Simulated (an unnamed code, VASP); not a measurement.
Ir in VASP and in the unnamed code

```xyz
1
Lattice="0.0000 1.9150 1.9150 1.9150 0.0000 1.9150 1.9150 1.9150 0.0000" Properties=species:S:1:pos:R:3 pbc="T T T"
Ir    0.0000    0.0000    0.0000
```

Alike in both runs: task single point; functional PBEsol; k mesh 18 × 18 × 18; occupations gaussian, width 0.1 eV; no spin polarisation.

|  | VASP | unnamed code |
| --- | --- | --- |
| version | VASP 6.6.1 | unnamed code |
| potentials or method | VASP PAW PBE potentials, release 64 (Ir) | scalar-relativistic, plane waves, PAW |
| plane-wave cutoff (eV) | 500 | 600 |
| valence electrons in the cell | 9 | 17 |

|  | VASP | unnamed code | unnamed code less VASP |
| --- | --- | --- | --- |
| gap on the k mesh at the Fermi level (eV) | none | none | - |
| pressure (GPa) | 1.0 | 0.0 | -1.07 |

VASP's potentials were made for PBE, not for PBEsol, and the unnamed code warns of the same on its side. A gap of «none» marks a metal or a gap that the smearing closes. VASP's potentials hold 9 valence electrons a cell and the unnamed code's 17, so a difference there can come from the potentials and not from the codes.

Neither program's run includes spin-orbit coupling.

Run times:

- unnamed code: 2 s of wall time on 2 threads of an Intel Xeon at 2.3 GHz, started by `dft run input.yaml --threads 2 --pin off --max-ram 6144MiB --backend cpu --events-out ev --progress --plain --runs-dir out`.

Each run was timed once on a shared host, so it is rough. A time includes anything else that the run computed. The unnamed code was a development build.
